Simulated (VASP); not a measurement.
Runs of VASP 6.6.1 on Si. The structure is that of space group Ia-3 (No. 206), or close to it. The cells are those of the table. 

```csv
cell,gap on the mesh (eV),pressure (GPa),largest force (eV/Å)
"a = 5.858 Å, angles 109.5°, 8 atoms",none,-7.6,0.34
"a = 5.545 Å, angles 109.9, 109.9, 108.6°, 8 atoms",none,(b),0.41
"a = 5.574 Å, angles 110.3, 110.3, 107.8°, 8 atoms",none,7.4,0.41
"a = 5.802 Å, angles 108.7, 108.7, 111.1°, 8 atoms",none,-5.4,0.27
"a = 5.517 Å, angles 109.5°, 8 atoms",none,(a),0.47
"a = 5.574 Å, angles 109.1, 109.1, 110.3°, 8 atoms",none,7.3,0.33
"a = 5.631 Å, angles 109.9, 109.9, 108.7°, 8 atoms",none,3.5,0.19
"a = 5.631 Å, angles 108.7, 108.7, 111.1°, 8 atoms",none,3.5,0.28
```

Alike in all rows: task single point; level LDA; potentials or basis VASP PAW LDA potentials, release 64 (Si); no spin polarisation; k mesh 8 × 8 × 8; cutoff (eV) 520; smearing gaussian 0.15 eV.

Task: Estimate the missing entries.

Result: (a) 11.7; (b) 9.5.

Caveats: semilocal functionals underestimate gaps, and a narrow one can read as zero; the cell stands under pressure (at least some runs); the cell stands under tension (at least some runs); the stress differs along the axes, from 4 to 9 GPa (at least some runs).

A gap of «none» marks levels without a gap at the run's occupations.

Cost: 8 timed runs behind this (LDA single point; inputs of 8 atoms) took 57 s to 9.2 min of wall time each (median 4.5 min), on one MPI rank of Intel Xeon Platinum 8488C (Sapphire Rapids) or virtual AMD Turin. Launch command: `mpirun -np 1 vasp_std > vasp.out`. The hosts were shared, so the times are rough.
